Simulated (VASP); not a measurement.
# SnH3 in VASP: notebook

The runs below take SnH3 through single point, relaxation of cell and atoms, with PBE.

Everything below comes from runs of VASP 6.6.1. Logs are shortened: lines on timing, memory, paths and dates and some standing lists are left out, and cuts for length are marked.

## (1) The cell of the first run

It takes space group Pm-3m (No. 221, cubic). The conventional cell has a = 3.334 Å, b = 3.334 Å, c = 3.334 Å, α = 90.00°, β = 90.00°, γ = 90.00°. Within 3.1 Å of Sn (site symmetry m-3m) lie 12 H at 2.36 Å. H (site symmetry 4/mmm) has 4 Sn at 2.36 Å and 8 H at 2.36 Å within 3.1 Å.

## (2) Single point, PBE

File INCAR:

```
SYSTEM = SnH3
PREC     = Accurate       ! precision mode
ENCUT    = 520            ! plane-wave cutoff, eV
EDIFF    = 1E-6           ! SCF threshold, eV
ISMEAR   = 0              ! smearing method
SIGMA    = 0.1            ! smearing width, eV
LREAL    = .FALSE.        ! projectors in reciprocal space
LASPH    = .TRUE.         ! aspherical terms in the spheres
NELM     = 100            ! most SCF steps
ALGO     = Normal         ! electronic algorithm
ISIF     = 2              ! what is computed and relaxed
LWAVE    = .FALSE.        ! write WAVECAR
LCHARG   = .FALSE.        ! write CHGCAR
GGA      = PE             ! functional
NBANDS   = 16             ! bands
```

File KPOINTS:

```
regular mesh
0
G
  14 14 14
  0 0 0
```

File POSCAR:

```
SnH3
1.0
    3.3341201297      0.0000000000      0.0000000000
    0.0000000000      3.3341201297      0.0000000000
    0.0000000000      0.0000000000      3.3341201297
Sn H
1 3
Direct
    0.0000000000      0.0000000000      0.0000000000
    0.0000000000      0.5000000000      0.5000000000
    0.5000000000      0.0000000000      0.5000000000
    0.5000000000      0.5000000000      0.0000000000
```

Potentials or basis: VASP PAW PBE potentials, release 64 (Sn_d, H).

The run is started by

```
cat potpaw_PBE.64/Sn_d/POTCAR potpaw_PBE.64/H/POTCAR > POTCAR
mpirun -np 1 vasp_std > vasp.out
```

OUTCAR:

```text
SYSTEM = SnH3
   PREC = Accurate
   ENCUT = 520
   EDIFF = 1E-6
   ISMEAR = 0
   LREAL = .FALSE.
   LASPH = .TRUE.
   NELM = 100
   ISIF = 2
   GGA = PE

 ion  position               nearest neighbor table
   1  0.000  0.000  0.000-
   2  0.000  0.500  0.500-
   3  0.500  0.000  0.500-
   4  0.500  0.500  0.000-

  LATTYP: Found a simple cubic cell.
 ALAT       =     3.3341201297

  Lattice vectors:

 A1 = (   3.3341201297,   0.0000000000,   0.0000000000)
 A2 = (   0.0000000000,   3.3341201297,   0.0000000000)
 A3 = (   0.0000000000,   0.0000000000,   3.3341201297)

Analysis of symmetry for initial positions (statically):
=====================================================================
 Subroutine PRICEL returns:
 Original cell was already a primitive cell.

 Routine SETGRP: Setting up the symmetry group for a
 simple cubic supercell.

 Subroutine GETGRP returns: Found 48 space group operations
 (whereof 48 operations were pure point group operations)
 out of a pool of 48 trial point group operations.

The static configuration has the point symmetry O_h .

Analysis of symmetry for dynamics (positions and initial velocities):
=====================================================================
 Subroutine PRICEL returns:
 Original cell was already a primitive cell.

 Routine SETGRP: Setting up the symmetry group for a
 simple cubic supercell.

 Subroutine GETGRP returns: Found 48 space group operations
 (whereof 48 operations were pure point group operations)
 out of a pool of 48 trial point group operations.

The dynamic configuration has the point symmetry O_h .

 Subroutine INISYM returns: Found 48 space group operations
 (whereof 48 operations are pure point group operations),
 and found     1 'primitive' translations

----------------------------------------------------------------------------------------

                                     Primitive cell

  volume of cell :      37.0633

  direct lattice vectors                    reciprocal lattice vectors
     3.334120130  0.000000000  0.000000000     0.299929205  0.000000000  0.000000000
     0.000000000  3.334120130  0.000000000     0.000000000  0.299929205  0.000000000
     0.000000000  0.000000000  3.334120130     0.000000000  0.000000000  0.299929205

  length of vectors
     3.334120130  3.334120130  3.334120130     0.299929205  0.299929205  0.299929205

  position of ions in fractional coordinates (direct lattice)
     0.000000000  0.000000000  0.000000000
     0.000000000  0.500000000  0.500000000
     0.500000000  0.000000000  0.500000000
     0.500000000  0.500000000  0.000000000

  ion indices of the primitive-cell ions
   primitive index   ion index
                 1           1
                 2           2
                 3           3
                 4           4

----------------------------------------------------------------------------------------

 KPOINTS: regular mesh

Automatic generation of k-mesh.
 Grid dimensions read from file:
 generate k-points for:   14   14   14

 Generating k-lattice:

  Cartesian coordinates                     Fractional coordinates (reciprocal lattice)
     0.021423515  0.000000000  0.000000000     0.071428571  0.000000000  0.000000000
     0.000000000  0.021423515  0.000000000     0.000000000  0.071428571  0.000000000
     0.000000000  0.000000000  0.021423515     0.000000000  0.000000000  0.071428571

  Length of vectors
     0.021423515  0.021423515  0.021423515

  Shift w.r.t. Gamma in fractional coordinates (k-lattice)
     0.000000000  0.000000000  0.000000000

 Subroutine IBZKPT returns following result:
 ===========================================

 Found    120 irreducible k-points:

 Following reciprocal coordinates:
            Coordinates               Weight
  0.000000  0.000000  0.000000      1.000000
  0.071429  0.000000  0.000000      6.000000
  0.142857  0.000000  0.000000      6.000000
  0.214286  0.000000  0.000000      6.000000
  0.285714  0.000000  0.000000      6.000000
  0.357143  0.000000  0.000000      6.000000
[... 16 lines left out ...]
  0.285714  0.214286  0.000000     24.000000
  0.357143  0.214286  0.000000     24.000000
 [... further k-points ...]
   k-points           NKPTS =    120   k-points in BZ     NKDIM =    120   number of bands    NBANDS=     16
   number of dos      NEDOS =    301   number of ions     NIONS =      4
   total plane-waves  NPLWV =  21952
   dimension x,y,z NGX =    28 NGY =   28 NGZ =   28
   dimension x,y,z NGXF=    56 NGYF=   56 NGZF=   56
   ions per type =               1   3
   NGX,Y,Z   is equivalent  to a cutoff of  13.96, 13.96, 13.96 a.u.
   NGXF,Y,Z  is equivalent  to a cutoff of  27.92, 27.92, 27.92 a.u.
 SYSTEM =  SnH3
   PREC   = accura    normal or accurate (medium, high low for compatibility)
   ISTART =      0    job   : 0-new  1-cont  2-samecut
   ICHARG =      2    charge: 1-file 2-atom 10-const
   ISPIN  =      1    spin polarized calculation?
   LNONCOLLINEAR =      F non collinear calculations
   LSORBIT =      F    spin-orbit coupling
   LASPH  =      T    aspherical Exc in radial PAW
   ENCUT  =  520.0 eV  38.22 Ry    6.18 a.u.   6.20  6.20  6.20*2*pi/ulx,y,z
   NELM   =    100;   NELMIN=  2; NELMDL= -5     # of ELM steps
   EDIFF  = 0.1E-05   stopping-criterion for ELM
   LREAL  =      F    real-space projection
   EDIFFG = 0.1E-04   stopping-criterion for IOM
   NSW    =      0    number of steps for IOM
   IBRION =     -1    ionic relax: 0-MD 1-quasi-New 2-CG
   NFREE  =      0    steps in history (QN), initial steepest desc. (CG)
   ISIF   =      2    stress and relaxation
   ISYM   =      2    0-nonsym 1-usesym 2-fastsym
   POTIM  = 0.5000    time-step for ionic-motion
   TEBEG  =    0.0;   TEEND  =   0.0 temperature during run
   PSTRESS=    0.0 pullay stress
   NELECT =      17.0000    total number of electrons
   NUPDOWN=      -1.0000    fix difference up-down
   EMIN   =  10.00;   EMAX   =-10.00  energy-range for DOS
   EFERMI =   0.00;   METHOD = LEGACY
   ISMEAR =     0;   SIGMA  =   0.10  broadening in eV -4-tet -1-fermi 0-gaus
   EFERMI_NEDOS =   21; number of points for ismear=-14 and -15
   IALGO  =     38    algorithm
   IMIX   =      4    mixing-type and parameters
     AMIX     =   0.40;   BMIX     =  1.00
     AMIX_MAG =   1.60;   BMIX_MAG =  1.00
  volume/ion in A,a.u.               =       9.27        62.53
  Fermi-wavevector in a.u.,A,eV,Ry     =   1.262534  2.385844 21.687594  1.593993
  Thomas-Fermi vector in A             =   2.395938
   LORBIT       =      0    0 simple, 1 ext, 2 COOP (PROOUT), +10 PAW based schemes
   GGA     = PE    functional components
   LHFCALC =     F    Hartree Fock is set to
   AEXX    =    0.0000 exact exchange contribution
   IVDW    =     0    specifies the selected vdW correction
   LEPSILON=     F    determine dielectric tensor
   LRPA    =     F    only Hartree local field effects (RPA)
 non-spin polarized calculation
 Gauss-broadening in eV      SIGMA  =   0.10
  energy-cutoff  :      520.00
  volume of cell :       37.06
 maximum number of plane-waves:      1021
 NGX is ok and might be reduce to    28
   NGX = 13   NGY = 13   NGZ = 13

 number of electron      17.0000003 magnetization

 Free energy of the ion-electron system (eV)
  ---------------------------------------------------
  ext. energy  EPLUGINS =         0.00000000
  ---------------------------------------------------
  free energy    TOTEN  =       -10.83732866 eV

  energy without entropy =      -10.83018560  energy(sigma->0) =      -10.83375713

 E-fermi :   5.6882     XC(G=0): -10.3806

 val. band max:        5.6791479986   @ k =   0.3571   0.2143   0.1429
 cond. band min:       5.6887527237   @ k =   0.4286   0.1429   0.0714
 fundamental gap:      0.0096047251
 Fermi energy:         5.6882082247

 k-point     1 :       0.0000    0.0000    0.0000
  band No.  band energies     occupation
      1     -15.7333      2.00000
      2     -15.7333      2.00000
      3     -15.5299      2.00000
      4     -15.5299      2.00000
      5     -15.5299      2.00000
      6      -5.9582      2.00000
[... 8 lines left out ...]
     15      21.7402      0.00000
     16      21.7402      0.00000

 k-point     2 :       0.0714    0.0000    0.0000
  band No.  band energies     occupation
      1     -15.7325      2.00000
      2     -15.7256      2.00000
      3     -15.5324      2.00000
      4     -15.5324      2.00000
      5     -15.5297      2.00000
      6      -5.8886      2.00000
[... 8 lines left out ...]
     15      21.3850      0.00000
     16      21.3850      0.00000

 k-point     3 :       0.1429    0.0000    0.0000
  band No.  band energies     occupation
      1     -15.7303      2.00000
      2     -15.7041      2.00000
      3     -15.5394      2.00000
      4     -15.5394      2.00000
      5     -15.5291      2.00000
      6      -5.6798      2.00000
[... 8 lines left out ...]
     15      20.2541      0.00000
     16      20.2541      0.00000

 k-point     4 :       0.2143    0.0000    0.0000
  band No.  band energies     occupation
      1     -15.7272      2.00000
      2     -15.6731      2.00000
      3     -15.5496      2.00000
      4     -15.5496      2.00000
      5     -15.5284      2.00000
      6      -5.3321      2.00000
[... 8 lines left out ...]
     15      18.9142      0.00000
     16      18.9142      0.00000
[... 324 lines left out ...]
 k-point    22 :       0.2143    0.2143    0.0000
  band No.  band energies     occupation
      1     -15.6958      2.00000
      2     -15.6378      2.00000
      3     -15.5740      2.00000
      4     -15.5483      2.00000
      5     -15.5474      2.00000
      6      -4.7054      2.00000
[... 8 lines left out ...]
     15      19.3111      0.00000
     16      19.4142      0.00000

 k-point    23 :       0.2857    0.2143    0.0000
  band No.  band energies     occupation
      1     -15.6878      2.00000
      2     -15.6075      2.00000
      3     -15.5879      2.00000
      4     -15.5590      2.00000
      5     -15.5468      2.00000
      6      -4.2212      2.00000
[... 8 lines left out ...]
     15      18.3581      0.00000
     16      19.8390      0.00000

 k-point    24 :       0.3571    0.2143    0.0000
  band No.  band energies     occupation
      1     -15.6828      2.00000
      2     -15.6005      2.00000
      3     -15.5778      2.00000
      4     -15.5690      2.00000
      5     -15.5459      2.00000
      6      -3.6099      2.00000
[... 8 lines left out ...]
     15      18.1402      0.00000
     16      20.4561      0.00000

 [... further k-points ...]

------------------------ aborting loop because EDIFF is reached ----------------------------------------

  FORCE on cell =-STRESS in cart. coord.  units (eV):
  Direction    XX          YY          ZZ          XY          YZ          ZX
  --------------------------------------------------------------------------------------
  -------------------------------------------------------------------------------------
  Total       -0.0550867     -0.0550867     -0.0550867     -0.0000000      0.0000000     -0.0000000
  in kB       -2.3812990     -2.3812990     -2.3812990     -0.0000000      0.0000000     -0.0000000
  external PRESSURE =      -2.3812990 kB  Pullay stress =       0.0000000 kB

 VOLUME and BASIS-vectors are now :
 -----------------------------------------------------------------------------
  energy-cutoff  :      520.00
  volume of cell :       37.06
      direct lattice vectors                 reciprocal lattice vectors
     3.334120130  0.000000000  0.000000000     0.299929205  0.000000000  0.000000000
     0.000000000  3.334120130  0.000000000     0.000000000  0.299929205  0.000000000
     0.000000000  0.000000000  3.334120130     0.000000000  0.000000000  0.299929205

 POSITION                                       TOTAL-FORCE (eV/Angst)
 -----------------------------------------------------------------------------------
      0.00000      0.00000      0.00000         0.000000      0.000000      0.000000
      0.00000      1.66706      1.66706         0.000000      0.000000      0.000000
      1.66706      0.00000      1.66706         0.000000      0.000000      0.000000
      1.66706      1.66706      0.00000         0.000000      0.000000      0.000000
 -----------------------------------------------------------------------------------
    total drift:                               -0.000000     -0.000000     -0.000000

  FREE ENERGIE OF THE ION-ELECTRON SYSTEM (eV)
  ---------------------------------------------------
  free  energy   TOTEN  =       -10.8373286589 eV

  energy  without entropy=      -10.8301855984  energy(sigma->0) =      -10.83375713
```

Run time: 95 s. Hardware: 1 thread of Intel Xeon 8259CL, shared host; peak memory 0.2 GiB.

What came out:

```
Free energy            : -10.8373 eV
Pressure               : -0.2 GPa
Band gap on the k mesh : zero (an odd number of electrons rules out a gap without spin polarisation)
```

Caveat: spin-orbit coupling is left out, which moves the levels of the heavy elements.

## (3) Relaxation of cell and atoms, PBE

This run uses another cell than the first one, of 10.50 Å³/atom.

File INCAR:

```
SYSTEM = SnH3
PREC     = Accurate       ! precision mode
ENCUT    = 600            ! plane-wave cutoff, eV
EDIFF    = 1E-7           ! SCF threshold, eV
ISMEAR   = 0              ! smearing method
SIGMA    = 0.1            ! smearing width, eV
LREAL    = .False.        ! projectors in reciprocal space
LASPH    = .True.         ! aspherical terms in the spheres
NELM     = 100            ! most SCF steps
ALGO     = Normal         ! electronic algorithm
ISIF     = 3              ! what is computed and relaxed
LWAVE    = .False.        ! write WAVECAR
LCHARG   = .False.        ! write CHGCAR
GGA      = PE             ! functional
IBRION   = 2              ! ionic algorithm
NSW      = 90             ! ionic steps
EDIFFG   = -0.04          ! ionic threshold
```

File KPOINTS:

```
Automatic mesh
0
Gamma
  6 6 6
  0 0 0
```

File POSCAR:

```
SnH3
1.0
    3.4878950071      0.0000000000      0.0000000000
    0.0000000000      3.4878950071      0.0000000000
    0.0000000000      0.0000000000      3.4520443145
Sn H
1 3
Direct
    0.0000000000      0.0000000000      0.0000000000
    0.0000000000      0.5000000000      0.5000000000
    0.5000000000      0.0000000000      0.5000000000
    0.5000000000      0.5000000000      0.0000000000
```

Potentials or basis: VASP PAW PBE potentials, release 64 (Sn_d, H).

The run is started by

```
cat potpaw_PBE.64/Sn_d/POTCAR potpaw_PBE.64/H/POTCAR > POTCAR
mpirun -np 1 vasp_std > vasp.out
```

Run time: 1.8 min. Hardware: 1 thread of Intel Xeon 8259CL, shared host; peak memory 0.18 GiB.

The run converged. Its results:

| Quantity | Value |
| --- | --- |
| Free energy | -10.8364 eV |
| Relaxed volume | 9.29 Å³/atom |
| Relaxed cell | a = 3.339 Å, b = 3.339 Å, c = 3.334 Å, α = 90.00°, β = 90.00°, γ = 90.00° |
| Space group after relaxing (to 0.1 Å) | Pm-3m (No. 221) |
| Energy gained by relaxing | 25.8 meV/atom |
| Ionic steps | 4 |
| Pressure after relaxing | 0.1 GPa |

Stress tensor (GPa, compression positive):
```
0.00 0.00 0.00
0.00 0.00 0.00
0.00 0.00 0.23
```

Step by step:
```csv
step,energy change (eV),largest force (eV/Å),pressure (GPa),volume (Å³)
1,0.0000,0.0000,-6.20,42.00
2,-0.0754,0.0000,-3.50,39.57
3,-0.1023,0.0000,-0.63,37.57
4,-0.1031,0.0000,0.08,37.16
```

Final structure:
```xyz
4
Lattice="3.3386 0.0000 0.0000 0.0000 3.3386 0.0000 0.0000 0.0000 3.3335" Properties=species:S:1:pos:R:3 pbc="T T T"
Sn    0.0000    0.0000    0.0000
H     0.0000    1.6693    1.6668
H     1.6693    0.0000    1.6668
H     1.6693    1.6693    0.0000
```

Levels at points of the mesh, in eV from the Fermi level:
| k point | band 5 | band 6 | band 7 | band 8 | band 9 | band 10 | band 11 | band 12 |
| --- | --- | --- | --- | --- | --- | --- | --- | --- |
| (0.00, 0.00, 0.00) | -21.11 | -11.52 | 0.27 | 0.29 | 3.14 | 3.27 | 3.27 | 3.31 |
| (0.50, 0.00, 0.00) | -21.11 | -8.64 | -7.32 | 0.82 | 2.99 | 5.37 | 5.41 | 8.17 |
| (0.50, 0.50, 0.00) | -21.06 | -5.37 | -4.99 | -4.99 | -2.90 | 6.15 | 6.15 | 7.61 |
| (0.00, 0.00, 0.50) | -21.11 | -8.63 | -7.32 | 0.80 | 2.98 | 5.39 | 5.39 | 8.14 |
| (0.50, 0.00, 0.50) | -21.06 | -5.35 | -4.98 | -4.97 | -2.90 | 6.12 | 6.13 | 7.58 |
| (0.50, 0.50, 0.50) | -21.06 | -2.71 | -1.98 | -1.98 | -1.97 | -0.68 | -0.66 | -0.66 |

Caveat: the highest band is partly filled, so the run has too few bands; spin-orbit coupling is left out, which moves the levels of the heavy elements.

## (4) Relaxation of cell and atoms, PBE

This run uses another cell than the first one, of 9.34 Å³/atom.

File INCAR:

```
PREC = Accurate
ENCUT = 600
EDIFF = 1E-7
ISMEAR = 0
SIGMA = 0.1
LREAL = F
LASPH = T
NELM = 80
ALGO = Normal
ISIF = 3
LWAVE = F
LCHARG = F
GGA = PE
IBRION = 2
NSW = 100
EDIFFG = -0.01
```

File KPOINTS:

```
regular mesh
0
Gamma
  14 14 14
```

File POSCAR:

```
SnH3
1.0
    3.3427595739      0.0000000000      0.0000000000
    0.0000000000      3.3427595739      0.0000000000
    0.0000000000      0.0000000000      3.3427595739
Sn H
1 3
Direct
    0.0000000000      0.0000000000      0.0000000000
    0.0000000000      0.5000000000      0.5000000000
    0.5000000000      0.0000000000      0.5000000000
    0.5000000000      0.5000000000      0.0000000000
```

The run is started by

```
cat potpaw_PBE.64/Sn_d/POTCAR potpaw_PBE.64/H/POTCAR > POTCAR
mpirun -np 1 vasp_std > vasp.out
```

It took 2.9 min on 1 thread of Intel Xeon 8259CL, shared host; peak memory 0.21 GiB.

It converged, with:

```yaml
Free_energy: -10.8384 eV
Relaxed_volume: 9.25 Å³/atom
Relaxed_cell: a = 3.333 Å, b = 3.333 Å, c = 3.333 Å, α = 90.00°, β = 90.00°, γ = 90.00°
Space_group_after_relaxing_to_0.1_Å: Pm-3m (No. 221)
Energy_gained_by_relaxing: 0.1 meV/atom
Ionic_steps: 3
Pressure_after_relaxing: 0.1 GPa
```

The path:
```tsv
step	energy change (eV)	largest force (eV/Å)	pressure (GPa)	volume (Å³)
1	0.0000	0.0000	-0.55	37.35
2	-0.0004	0.0000	-0.23	37.18
3	-0.0005	0.0000	0.06	37.01
```

Final structure:
```cif
data_structure
_symmetry_space_group_name_H-M 'P 1'
_symmetry_Int_Tables_number 1
_cell_length_a 3.3327
_cell_length_b 3.3327
_cell_length_c 3.3327
_cell_angle_alpha 90.000
_cell_angle_beta 90.000
_cell_angle_gamma 90.000
_cell_volume 37.01
loop_
_atom_site_label
_atom_site_type_symbol
_atom_site_fract_x
_atom_site_fract_y
_atom_site_fract_z
_atom_site_occupancy
Sn1 Sn 0.00000 0.00000 0.00000 1
H1 H 0.00000 0.50000 0.50000 1
H2 H 0.50000 0.00000 0.50000 1
H3 H 0.50000 0.50000 0.00000 1
```

Levels at points of the mesh, in eV from the Fermi level:
```tsv
k point	band 7	band 8	band 9	band 10	band 11	band 12
(0.00, 0.00, 0.00)	0.17	0.17	3.07	3.19	3.19	3.19
(0.50, 0.00, 0.00)	-7.46	0.70	2.90	5.31	5.31	8.08
(0.50, 0.50, 0.00)	-5.10	-5.10	-3.02	6.05	6.05	7.53
(0.50, 0.50, 0.50)	-2.09	-2.09	-2.09	-0.78	-0.78	-0.78
```

Caveat: the highest band is partly filled, so the run has too few bands; spin-orbit coupling is left out, which moves the levels of the heavy elements.

## (5) The runs side by side

| task | cell | k mesh | cutoff (eV) | pressure (GPa) | relaxed volume (Å³/atom) |
| --- | --- | --- | --- | --- | --- |
| single point | a = 3.334 Å, 4 atoms | 14 × 14 × 14 | 520 | -0.2 | - |
| relaxation of cell and atoms | relaxed from a = 3.488, b = 3.488, c = 3.452 Å, 4 atoms | 6 × 6 × 6 | 600 | 0.1 | 9.29 |
| relaxation of cell and atoms | relaxed from a = 3.343 Å, 4 atoms | 14 × 14 × 14 | 600 | 0.1 | 9.25 |

Alike in all rows: level PBE; potentials or basis VASP PAW PBE potentials, release 64 (Sn_d, H); no spin polarisation; smearing gaussian 0.1 eV.

Caveats: spin-orbit coupling is left out, which moves the levels of the heavy elements; the highest band is partly filled, so the run has too few bands (at least some runs).

Total energies depend on the potentials used, so only differences within one code and one set of settings carry meaning.
